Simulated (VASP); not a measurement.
# PbSe2 (R3m) in VASP: notebook

The runs below take PbSe2 through single point, with LDA, PBEsol.

All numbers are computed with VASP 6.6.1; they aren't measurements. Logs are shortened: lines on timing, memory, paths and dates and some standing lists are left out, and cuts for length are marked.

## (1) The cell of the first run

It takes space group R3m (No. 160, trigonal). The conventional cell has a = 4.006 Å, b = 4.006 Å, c = 17.013 Å, α = 90.00°, β = 90.00°, γ = 120.00°. Pb (site symmetry 3m) has 7 Se at 2.91 to 3.90 Å and 6 Pb at 4.01 Å within 4.1 Å. Se (site symmetry 3m) has 3 Pb at 2.95 Å and 10 Se at 3.10 to 4.01 Å within 4.1 Å. Within 4.1 Å of Se (site symmetry 3m) lie 4 Pb at 2.91 to 3.90 Å and 10 Se at 3.10 to 4.01 Å.

## (2) Single point, LDA

INCAR reads:

```
SYSTEM = PbSe2
ALGO = Normal
EDIFF = 1E-6
ENCUT = 500
GGA_COMPAT = .FALSE.
ISIF = 2
ISMEAR = -1
LASPH = .TRUE.
LCHARG = .FALSE.
LREAL = .FALSE.
LWAVE = .FALSE.
NBANDS = 20
NELM = 120
PREC = Accurate
SIGMA = 0.02
```

KPOINTS reads:

```
k-points
0
G
  6 6 6
  0 0 0
```

POSCAR reads:

```
PbSe2
1.0
    2.0031690710      1.1565302024      5.6709847958
   -2.0031690710      1.1565302024      5.6709847958
    0.0000000000     -2.3130604048      5.6709847958
Pb Se
1 2
Direct
   -0.0012838214     -0.0012838214     -0.0012838214
    0.4398041772      0.4398041772      0.4398041772
    0.2281463109      0.2281463109      0.2281463109
```

Potentials or basis: VASP PAW LDA potentials, release 64 (Pb_d, Se).

Run with:

```sh
> cat potpaw_LDA.64/Pb_d/POTCAR potpaw_LDA.64/Se/POTCAR > POTCAR
> mpirun -np 1 vasp_std > vasp.out
```

OUTCAR:

```text
SYSTEM = PbSe2
   EDIFF = 1E-6
   ENCUT = 500
   ISIF = 2
   ISMEAR = -1
   LASPH = .TRUE.
   LREAL = .FALSE.
   NELM = 120
   PREC = Accurate

 ion  position               nearest neighbor table
   1  0.999  0.999  0.999-   3 2.91   3 2.91   3 2.91   2 2.95   2 2.95   2 2.95
   2  0.440  0.440  0.440-   1 2.95   1 2.95   1 2.95
   3  0.228  0.228  0.228-   1 2.91   1 2.91   1 2.91

  LATTYP: Found a trigonal (rhomboedric) cell.
 ALAT       =     6.1245666778
 COS(alpha) =     0.7860489247

  Lattice vectors:

 A1 = (   2.0031690710,   1.1565302024,   5.6709847958)
 A2 = (  -2.0031690710,   1.1565302024,   5.6709847958)
 A3 = (   0.0000000000,  -2.3130604048,   5.6709847958)

Analysis of symmetry for initial positions (statically):
=====================================================================
 Subroutine PRICEL returns:
 Original cell was already a primitive cell.

 Routine SETGRP: Setting up the symmetry group for a
 trigonal (rhombohedral) supercell.

 Subroutine GETGRP returns: Found  6 space group operations
 (whereof  6 operations were pure point group operations)
 out of a pool of 12 trial point group operations.

The static configuration has the point symmetry C_3v.

Analysis of symmetry for dynamics (positions and initial velocities):
=====================================================================
 Subroutine PRICEL returns:
 Original cell was already a primitive cell.

 Routine SETGRP: Setting up the symmetry group for a
 trigonal (rhombohedral) supercell.

 Subroutine GETGRP returns: Found  6 space group operations
 (whereof  6 operations were pure point group operations)
 out of a pool of 12 trial point group operations.

The dynamic configuration has the point symmetry C_3v.

 Subroutine INISYM returns: Found  6 space group operations
 (whereof  6 operations are pure point group operations),
 and found     1 'primitive' translations

----------------------------------------------------------------------------------------

                                     Primitive cell

  volume of cell :      78.8287

  direct lattice vectors                    reciprocal lattice vectors
     2.003169071  1.156530202  5.670984796     0.249604493  0.144109221  0.058778739
    -2.003169071  1.156530202  5.670984796    -0.249604493  0.144109221  0.058778739
     0.000000000 -2.313060405  5.670984796     0.000000000 -0.288218442  0.058778739

  length of vectors
     6.124566678  6.124566678  6.124566678     0.294151000  0.294151000  0.294151000

  position of ions in fractional coordinates (direct lattice)
     0.998716179  0.998716179  0.998716179
     0.439804177  0.439804177  0.439804177
     0.228146311  0.228146311  0.228146311

  ion indices of the primitive-cell ions
   primitive index   ion index
                 1           1
                 2           2
                 3           3

----------------------------------------------------------------------------------------

 KPOINTS: k-points

Automatic generation of k-mesh.
 Grid dimensions read from file:
 generate k-points for:    6    6    6

 Generating k-lattice:

  Cartesian coordinates                     Fractional coordinates (reciprocal lattice)
     0.041600749  0.024018204  0.009796456     0.166666667  0.000000000 -0.000000000
    -0.041600749  0.024018204  0.009796456     0.000000000  0.166666667 -0.000000000
     0.000000000 -0.048036407  0.009796456    -0.000000000 -0.000000000  0.166666667

  Length of vectors
     0.049025167  0.049025167  0.049025167

  Shift w.r.t. Gamma in fractional coordinates (k-lattice)
     0.000000000  0.000000000  0.000000000

 Subroutine IBZKPT returns following result:
 ===========================================

 Found     32 irreducible k-points:

 Following reciprocal coordinates:
            Coordinates               Weight
  0.000000  0.000000  0.000000      1.000000
  0.166667  0.000000  0.000000      6.000000
  0.333333 -0.000000  0.000000      6.000000
  0.500000  0.000000  0.000000      3.000000
  0.166667  0.166667  0.000000      6.000000
  0.333333  0.166667  0.000000     12.000000
[... 16 lines left out ...]
  0.500000  0.500000  0.166667      6.000000
 -0.333333  0.500000  0.166667     12.000000
 [... further k-points ...]
   k-points           NKPTS =     32   k-points in BZ     NKDIM =     32   number of bands    NBANDS=     20
   number of dos      NEDOS =    301   number of ions     NIONS =      3
   total plane-waves  NPLWV = 110592
   dimension x,y,z NGX =    48 NGY =   48 NGZ =   48
   dimension x,y,z NGXF=    96 NGYF=   96 NGZF=   96
   ions per type =               1   2
   NGX,Y,Z   is equivalent  to a cutoff of  13.03, 13.03, 13.03 a.u.
   NGXF,Y,Z  is equivalent  to a cutoff of  26.06, 26.06, 26.06 a.u.
 SYSTEM =  PbSe2
   PREC   = accura    normal or accurate (medium, high low for compatibility)
   ISTART =      0    job   : 0-new  1-cont  2-samecut
   ICHARG =      2    charge: 1-file 2-atom 10-const
   ISPIN  =      1    spin polarized calculation?
   LNONCOLLINEAR =      F non collinear calculations
   LSORBIT =      F    spin-orbit coupling
   LASPH  =      T    aspherical Exc in radial PAW
   ENCUT  =  500.0 eV  36.75 Ry    6.06 a.u.  11.17 11.17 11.17*2*pi/ulx,y,z
   NELM   =    120;   NELMIN=  2; NELMDL= -5     # of ELM steps
   EDIFF  = 0.1E-05   stopping-criterion for ELM
   LREAL  =      F    real-space projection
[... 7 lines left out ...]
   TEBEG  =    0.0;   TEEND  =   0.0 temperature during run
   PSTRESS=    0.0 pullay stress
   NELECT =      26.0000    total number of electrons
   NUPDOWN=      -1.0000    fix difference up-down
   EMIN   =  10.00;   EMAX   =-10.00  energy-range for DOS
   EFERMI =   0.00;   METHOD = LEGACY
   ISMEAR =    -1;   SIGMA  =   0.02  broadening in eV -4-tet -1-fermi 0-gaus
   EFERMI_NEDOS =   21; number of points for ismear=-14 and -15
   IALGO  =     38    algorithm
   IMIX   =      4    mixing-type and parameters
     AMIX     =   0.40;   BMIX     =  1.00
     AMIX_MAG =   1.60;   BMIX_MAG =  1.00
  volume/ion in A,a.u.               =      26.28       177.32
  Fermi-wavevector in a.u.,A,eV,Ry     =   1.131109  2.137486 17.407401  1.279408
  Thomas-Fermi vector in A             =   2.267807
   LORBIT       =      0    0 simple, 1 ext, 2 COOP (PROOUT), +10 PAW based schemes
   GGA     = CA    functional components
   LHFCALC =     F    Hartree Fock is set to
   AEXX    =    0.0000 exact exchange contribution
   IVDW    =     0    specifies the selected vdW correction
   LEPSILON=     F    determine dielectric tensor
   LRPA    =     F    only Hartree local field effects (RPA)
 non-spin polarized calculation
  energy-cutoff  :      500.00
  volume of cell :       78.83
 maximum number of plane-waves:      2030
 NGX is ok and might be reduce to    48
   NGX = 23   NGY = 23   NGZ = 23

 number of electron      26.0000001 magnetization

 Free energy of the ion-electron system (eV)
  ---------------------------------------------------
  ext. energy  EPLUGINS =         0.00000000
  ---------------------------------------------------
  free energy    TOTEN  =       -12.61529495 eV

  energy without entropy =      -12.60919701  energy(sigma->0) =      -12.61224598

 E-fermi :   4.5679     XC(G=0): -10.0024

 val. band max:        4.5675925502   @ k =   0.5000   0.5000   0.1667
 cond. band min:       4.6004450713   @ k =   0.1667   0.0000   0.0000
 fundamental gap:      0.0328525211
 Fermi energy:         4.5678728873

 k-point     1 :       0.0000    0.0000    0.0000
  band No.  band energies     occupation
      1     -12.0513      2.00000
      2     -12.0513      2.00000
      3     -12.0011      2.00000
      4     -11.9835      2.00000
      5     -11.9835      2.00000
      6      -9.5990      2.00000
[... 12 lines left out ...]
     19      12.5457      0.00000
     20      12.5458      0.00000

 k-point     2 :       0.1667    0.0000    0.0000
  band No.  band energies     occupation
      1     -12.0653      2.00000
      2     -12.0301      2.00000
      3     -12.0127      2.00000
      4     -11.9875      2.00000
      5     -11.9873      2.00000
      6      -9.3514      2.00000
[... 12 lines left out ...]
     19      12.8379      0.00000
     20      13.3883      0.00000

 k-point     3 :       0.3333   -0.0000    0.0000
  band No.  band energies     occupation
      1     -12.0948      2.00000
      2     -12.0681      2.00000
      3     -11.9957      2.00000
      4     -11.9866      2.00000
      5     -11.9594      2.00000
      6      -8.7234      2.00000
[... 12 lines left out ...]
     19      12.9248      0.00000
     20      13.7632      0.00000

 k-point     4 :       0.5000    0.0000    0.0000
  band No.  band energies     occupation
      1     -12.1110      2.00000
      2     -12.0931      2.00000
      3     -11.9993      2.00000
      4     -11.9653      2.00000
      5     -11.9454      2.00000
      6      -8.2655      2.00000
[... 12 lines left out ...]
     19      13.4782      0.00000
     20      15.3542      0.00000

 k-point     5 :       0.1667    0.1667    0.0000
  band No.  band energies     occupation
      1     -12.0653      2.00000
      2     -12.0302      2.00000
      3     -12.0134      2.00000
      4     -11.9872      2.00000
      5     -11.9871      2.00000
      6      -9.3172      2.00000
[... 12 lines left out ...]
     19      12.6802      0.00000
     20      13.0901      0.00000

 k-point     6 :       0.3333    0.1667    0.0000
  band No.  band energies     occupation
      1     -12.0768      2.00000
      2     -12.0528      2.00000
      3     -12.0117      2.00000
      4     -11.9962      2.00000
      5     -11.9631      2.00000
      6      -8.8415      2.00000
[... 12 lines left out ...]
     19      12.4669      0.00000
     20      13.0234      0.00000

 k-point     7 :       0.5000    0.1667    0.0000
  band No.  band energies     occupation
      1     -12.0952      2.00000
      2     -12.0794      2.00000
      3     -12.0081      2.00000
      4     -11.9870      2.00000
      5     -11.9461      2.00000
      6      -8.2240      2.00000
[... 12 lines left out ...]
     19      13.1191      0.00000
     20      13.6176      0.00000
[... 277 lines left out ...]
 k-point    20 :       0.5000    0.3333    0.1667
  band No.  band energies     occupation
      1     -12.0762      2.00000
      2     -12.0564      2.00000
      3     -12.0118      2.00000
      4     -11.9959      2.00000
      5     -11.9616      2.00000
      6      -8.5862      2.00000
[... 12 lines left out ...]
     19      11.6611      0.00000
     20      13.1230      0.00000

 k-point    21 :      -0.3333    0.3333    0.1667
  band No.  band energies     occupation
      1     -12.0970      2.00000
      2     -12.0805      2.00000
      3     -12.0076      2.00000
      4     -11.9870      2.00000
      5     -11.9452      2.00000
      6      -8.0295      2.00000
[... 12 lines left out ...]
     19      12.7537      0.00000
     20      13.7445      0.00000

 k-point    22 :      -0.1667    0.3333    0.1667
  band No.  band energies     occupation
      1     -12.0956      2.00000
      2     -12.0801      2.00000
      3     -12.0077      2.00000
      4     -11.9867      2.00000
      5     -11.9462      2.00000
      6      -8.2408      2.00000
[... 12 lines left out ...]
     19      12.8287      0.00000
     20      14.1941      0.00000

 k-point    23 :       0.5000    0.5000    0.1667
  band No.  band energies     occupation
      1     -12.0940      2.00000
      2     -12.0757      2.00000
      3     -11.9948      2.00000
      4     -11.9867      2.00000
      5     -11.9568      2.00000
      6      -8.2793      2.00000
[... 12 lines left out ...]
     19      13.0410      0.00000
     20      13.4120      0.00000

 k-point    24 :      -0.3333    0.5000    0.1667
  band No.  band energies     occupation
      1     -12.0983      2.00000
      2     -12.0813      2.00000
      3     -12.0072      2.00000
      4     -11.9868      2.00000
      5     -11.9447      2.00000
      6      -7.7898      2.00000
[... 12 lines left out ...]
     19      12.9043      0.00000
     20      13.3894      0.00000

 [... further k-points ...]
[... 5 lines left out ...]
  --------------------------------------------------------------------------------------
  -------------------------------------------------------------------------------------
  Total       -0.9817548     -0.9817548     -1.3662072     -0.0000000     -0.0000000      0.0000000
  in kB      -19.9539693    -19.9539693    -27.7678872     -0.0000000     -0.0000000      0.0000000
  external PRESSURE =     -22.5586086 kB  Pullay stress =       0.0000000 kB

 VOLUME and BASIS-vectors are now :
 -----------------------------------------------------------------------------
  energy-cutoff  :      500.00
  volume of cell :       78.83
      direct lattice vectors                 reciprocal lattice vectors
     2.003169071  1.156530202  5.670984796     0.249604493  0.144109221  0.058778739
    -2.003169071  1.156530202  5.670984796    -0.249604493  0.144109221  0.058778739
     0.000000000 -2.313060405  5.670984796     0.000000000 -0.288218442  0.058778739

 POSITION                                       TOTAL-FORCE (eV/Angst)
 -----------------------------------------------------------------------------------
      0.00000      0.00000     16.99111         0.000000     -0.000000      0.016683
      0.00000      0.00000      7.48237         0.000000      0.000000      0.186143
      0.00000      0.00000      3.88144         0.000000      0.000000     -0.202826
 -----------------------------------------------------------------------------------
    total drift:                                0.000000     -0.000000     -0.000150

  FREE ENERGIE OF THE ION-ELECTRON SYSTEM (eV)
  ---------------------------------------------------
  free  energy   TOTEN  =       -12.6152949532 eV

  energy  without entropy=      -12.6091970119  energy(sigma->0) =      -12.61224598
```

Wall time 71 s (1 thread of Intel Xeon 8481C, shared host); peak memory 0.28 GiB.

Results:

```yaml
Free_energy: -12.6153 eV
Pressure: -2.3 GPa
Largest_force: 0.203 eV/Å
Band_gap_on_the_k_mesh: zero (bands 13 and 14 overlap by 1.46 eV)
```

Forces in eV/Å, atoms in the order of the input:
```
Pb   0.000  0.000  0.017
Se   0.000  0.000  0.186
Se   0.000  0.000 -0.203
```

Stress tensor (GPa, compression positive):
```
-2.00  0.00  0.00
 0.00 -2.00  0.00
 0.00  0.00 -2.78
```

Caveat: spin-orbit coupling is left out, which moves the levels of the heavy elements.

## (3) Single point, PBEsol

INCAR reads:

```
SYSTEM = PbSe2
PREC     = Accurate       ! precision mode
ENCUT    = 500            ! plane-wave cutoff, eV
EDIFF    = 1E-6           ! SCF threshold, eV
ISMEAR   = 0              ! smearing method
SIGMA    = 0.001          ! smearing width, eV
LREAL    = .FALSE.        ! projectors in reciprocal space
LASPH    = .TRUE.         ! aspherical terms in the spheres
NELM     = 120            ! most SCF steps
ALGO     = Normal         ! electronic algorithm
ISIF     = 2              ! what is computed and relaxed
LWAVE    = .FALSE.        ! write WAVECAR
LCHARG   = .FALSE.        ! write CHGCAR
GGA      = PS             ! functional
NBANDS   = 20             ! bands
GGA_COMPAT= .FALSE.
```

KPOINTS reads:

```
Automatic mesh
0
G
  6 6 6
  0 0 0
```

POSCAR is that of step 2.

Potentials or basis: VASP PAW PBE potentials, release 64 (Pb_d, Se).

Run with:

```sh
> cat potpaw_PBE.64/Pb_d/POTCAR potpaw_PBE.64/Se/POTCAR > POTCAR
> mpirun -np 1 vasp_std > vasp.out
```

Run time: 60 s. Hardware: 1 thread of Intel Xeon 8481C, shared host; peak memory 0.33 GiB.

It converged, with:

| Item | Value |
| --- | --- |
| Free energy | -11.7421 eV |
| Pressure | -0.8 GPa |
| Largest force | 0.209 eV/Å |
| Band gap on the k mesh | zero (bands 13 and 14 overlap by 1.48 eV) |

Forces in eV/Å, atoms in the order of the input:
```
Pb   0.000  0.000  0.032
Se   0.000  0.000  0.177
Se   0.000  0.000 -0.209
```

Stress tensor (GPa, compression positive):
```
-0.70  0.00  0.00
 0.00 -0.70  0.00
 0.00  0.00 -1.04
```

Levels at points of the mesh, in eV from the Fermi level:
```tsv
k point	band 10	band 11	band 12	band 13	band 14	band 15	band 16	band 17
(0.00, 0.00, 0.00)	-1.20	-1.20	-0.79	-0.71	-0.71	4.09	4.09	4.48
(0.50, 0.00, 0.00)	-2.72	-2.20	-2.04	-1.68	0.40	1.95	4.49	5.30
(0.50, 0.50, 0.00)	-2.94	-2.88	-1.94	-0.01	0.83	3.21	3.64	4.23
(0.50, 0.50, 0.50)	-1.63	-1.63	-0.05	-0.05	1.13	2.92	3.74	3.74
```

Caveat: the PAW data sets were made with another functional, which shifts forces and pressure a little; spin-orbit coupling is left out, which moves the levels of the heavy elements.

(Part 1 of 2 ends here.)

The gap in the log of VASP goes by the Fermi energy; the results here count the filled bands.